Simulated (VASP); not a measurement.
Here is a VASP 6.6.1 calculation.

File INCAR:

```
SYSTEM = Cr
  PREC = Accurate
  ENCUT = 520
  EDIFF = 1E-6
  ISMEAR = 0
  SIGMA = 0.15
  LREAL = .False.
  LASPH = .True.
  NELM = 80
  ALGO = Fast
  ISIF = 2
  LWAVE = .False.
  LCHARG = .False.
  GGA = PS
  NBANDS = 12
```

File KPOINTS:

```
Automatic mesh
0
Gamma
  24 24 24
  0 0 0
```

The input POSCAR:

```
Cr
1.0
   -1.5681206250      1.4419500000      1.4419500000
    1.5681206250     -1.4419500000      1.4419500000
    1.5681206250      1.4419500000     -1.4419500000
Cr
1
Direct
    0.0000000000      0.0000000000      0.0000000000
```

Potentials or basis: VASP PAW PBE potentials, release 64 (Cr_pv).

Run with:

```sh
$ cat potpaw_PBE.64/Cr_pv/POTCAR > POTCAR
$ mpirun -np 1 vasp_std > vasp.out
```

Estimate the band gap on the k mesh.

zero (band 6 reaches 11.18 eV, above the bottom of band 7 at 8.64 eV).

What does it give for the pressure?

-31.0 GPa.

Stress tensor (GPa, compression positive):
```
-43.91   0.00   0.00
  0.00 -24.59   0.00
  0.00   0.00 -24.59
```

Caveat: the cell differs from its parent crystal (strain +0.0875 x Voigt [1, 0, 0, 0, 0, 0]); the PAW data sets were made with another functional, which shifts forces and pressure a little; the run has no spin polarisation. Spin polarisation is off, so any magnetic state and its effect on volume and gap are missing.

The PBEsol single point behind this took 63 s (wall time) on one MPI rank of Intel Xeon 6975P-C (Granite Rapids). The host was shared with other jobs, which can slow a run.
